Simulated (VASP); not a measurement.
A run of VASP 6.6.1:

File POSCAR:

```
C
1.0
    2.5388031358      0.0000000000      0.0000000000
   -1.2694015679      2.1986680108      0.0000000000
    0.0000000000      0.0000000000      8.2916519209
C
8
Direct
    0.6666666667      0.3333333333      0.8437500000
    0.3333333333      0.6666666667      0.3437500000
    0.6666666667      0.3333333333      0.6562500000
    0.3333333333      0.6666666667      0.1562500000
    0.0000000000      0.0000000000      0.9062500000
    0.0000000000      0.0000000000      0.4062500000
    0.0000000000      0.0000000000      0.5937500000
    0.0000000000      0.0000000000      0.0937500000
```

File INCAR.step1:

```
SYSTEM = C
PREC = Accurate
ENCUT = 1430
ISMEAR = -1
SIGMA = 0.05
LREAL = .FALSE.
LASPH = .TRUE.
NELM = 120
NBANDS = 26
GGA = PE
ALGO = Normal
EDIFF = 1E-5
LWAVE = .TRUE.
LCHARG = .FALSE.
GGA_COMPAT = .FALSE.
```

INCAR.step2

```
SYSTEM = C
PREC = Accurate
ENCUT = 1430
EDIFF = 1E-6
ISMEAR = -1
SIGMA = 0.05
LREAL = .FALSE.
LASPH = .TRUE.
NELM = 120
ALGO = Normal
ISIF = 2
LWAVE = .FALSE.
LCHARG = .TRUE.
METAGGA = R2SCAN
LMIXTAU = .TRUE.
IVDW = 12
VDW_S6 = 1.0
VDW_S8 = 0.78981345
VDW_A1 = 0.49484001
VDW_A2 = 5.73083694
LELF = .TRUE.
LVHAR = .TRUE.
NBANDS = 26
ISTART = 1
GGA_COMPAT = .FALSE.
```

KPOINTS

```
Automatic mesh
0
G
  12 12 4
  0 0 0
```

Potentials or basis: VASP PAW PBE potentials, release 64 (C_h).

The run is started by

```bash
$ cat potpaw_PBE.64/C_h/POTCAR > POTCAR
$ cp INCAR.step1 INCAR
$ mpirun -np 1 vasp_std > vasp.out
$ cp INCAR.step2 INCAR
$ mpirun -np 1 vasp_std > vasp.out
```

Hardware: 1 thread of Intel(R) Xeon(R) Platinum 8488C (Sapphire Rapids), with other jobs on the host.

How long does it take, and how much memory?

Run time: 10 min on 1 thread of Intel(R) Xeon(R) Platinum 8488C (Sapphire Rapids) (shared host), peak memory 0.48 GiB. Counts: k points 57.
